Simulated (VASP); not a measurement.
## MgPb2N2: single point with BLYP

MgPb2N2:

```
CELL_PARAMETERS angstrom
3.39174 0.00000 0.00000
-1.69587 2.93734 0.00000
0.00000 0.00000 9.23496
ATOMIC_POSITIONS crystal
Mg 0.00000 0.00000 0.00000
Pb 0.66667 0.33333 0.28655
Pb 0.33333 0.66667 0.71345
N 0.66667 0.33333 0.86182
N 0.33333 0.66667 0.13818
```

```json
{
  "Program": "VASP 6.6.1",
  "Task": "single point",
  "Functional": "BLYP",
  "Potentials or basis": "VASP PAW PBE potentials, release 64 (Mg, Pb_d, N)",
  "Cutoff": "600 eV",
  "k mesh": "6 × 6 × 2",
  "Occupations": "gaussian, width 0.1 eV",
  "Spin": "no spin polarisation",
  "Dipole correction": "no",
  "Further INCAR settings": "ALGO = Normal; EDIFF = 1e-06; NBANDS = 28"
}
```

```json
{
  "Pressure": "3.6 GPa",
  "Largest force": "0.224 eV/Å",
  "Band gap on the k mesh": "0.76 eV"
}
```

Forces in eV/Å, atoms in the order of the input:
```
Mg   0.000  0.000  0.000
Pb   0.000  0.000  0.224
Pb   0.000  0.000 -0.224
N    0.000  0.000  0.147
N    0.000  0.000 -0.147
```

Stress tensor (GPa, compression positive):
```
3.77 0.00 0.00
0.00 3.77 0.00
0.00 0.00 3.12
```

Levels at points of the mesh, in eV from the valence-band top:
```csv
k point,band 16,band 17,band 18,band 19,band 20,band 21,band 22,band 23,band 24,band 25
"(0.00, 0.00, 0.00)",-0.93,-0.93,-0.61,-0.61,0.00,0.76,2.92,7.28,7.72,7.72
"(0.50, 0.00, 0.00)",-3.17,-2.41,-1.96,-1.52,-1.24,1.04,1.57,4.08,4.88,5.79
"(0.00, 0.00, 0.50)",-1.13,-0.93,-0.93,-0.61,-0.61,1.79,2.65,7.34,7.57,7.57
"(0.50, 0.00, 0.50)",-3.41,-2.38,-1.95,-1.53,-1.30,0.78,2.13,3.48,5.74,6.03
```

It took 2.2 min on 1 thread of Intel(R) Xeon(R) Processor (Emerald Rapids) (shared host), peak memory 0.25 GiB.

Caveat: the cell stands under pressure; the PAW data sets were made with another functional, which shifts forces and pressure a little; spin-orbit coupling is left out, which moves the levels of the heavy elements. A k mesh can miss the band edges.
